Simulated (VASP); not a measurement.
SiO2: single point with r2SCAN

SiO2:

```
CELL_PARAMETERS angstrom
4.82115 0.00000 0.00000
-2.41058 4.17524 0.00000
0.00000 0.00000 5.30666
ATOMIC_POSITIONS crystal
Si 0.54041 0.54041 0.00000
Si 0.00000 0.45959 0.66667
Si 0.45959 0.00000 0.33333
O 0.28383 0.40817 0.77240
O 0.59183 0.87566 0.10573
O 0.12434 0.71617 0.43906
O 0.40817 0.28383 0.22760
O 0.71617 0.12434 0.56094
O 0.87566 0.59183 0.89427
```

This cell differs from its parent crystal: strain -2.0%.

```yaml
Program: VASP 6.6.1
Task: single point
Functional: r2SCAN
Potentials_or_basis: VASP PAW PBE potentials, release 64 (Si, O)
Cutoff: 660 eV
k_mesh: 6 × 6 × 6
Occupations: gaussian, width 0.01 eV
Spin: no spin polarisation
```

The pressure is 2.8 GPa and the largest force is 0.022 eV/Å. The band gap on the k mesh is 6.83 eV (least direct gap 7.07 eV).

Forces in eV/Å, atoms in the order of the input:
```
Si   0.011  0.019  0.000
Si   0.011 -0.019  0.000
Si  -0.022  0.000  0.000
O    0.002  0.007  0.001
O   -0.008 -0.002  0.001
O    0.005 -0.006  0.001
O    0.005  0.006 -0.001
O   -0.008  0.002 -0.001
O    0.002 -0.007 -0.001
```

Stress tensor (GPa, compression positive):
```
2.54 0.00 0.00
0.00 2.54 0.00
0.00 0.00 3.26
```

Levels at points of the mesh, in eV from the valence-band top:
```tsv
k point	band 20	band 21	band 22	band 23	band 24	band 25	band 26	band 27	band 28	band 29
(0.00, 0.00, 0.00)	-1.09	-1.09	-1.02	-0.25	-0.25	6.83	10.21	10.21	11.10	11.10
(0.50, 0.00, 0.00)	-1.11	-1.00	-0.68	-0.29	-0.05	9.33	10.02	10.54	10.60	11.81
(0.00, 0.00, 0.50)	-1.36	-1.34	-0.38	-0.38	-0.07	8.91	8.91	9.99	10.68	10.68
(0.50, 0.00, 0.50)	-1.05	-0.95	-0.93	-0.60	-0.15	10.03	10.51	10.55	10.79	11.15
```

It took 9.2 min on 1 thread of Oxide Virtual Turin-like Processor (shared host), peak memory 0.33 GiB.

Caveat: the cell differs from its parent crystal (strain -2.0%); the PAW data sets were made with another functional, which shifts forces and pressure a little. A k mesh can miss the band edges.
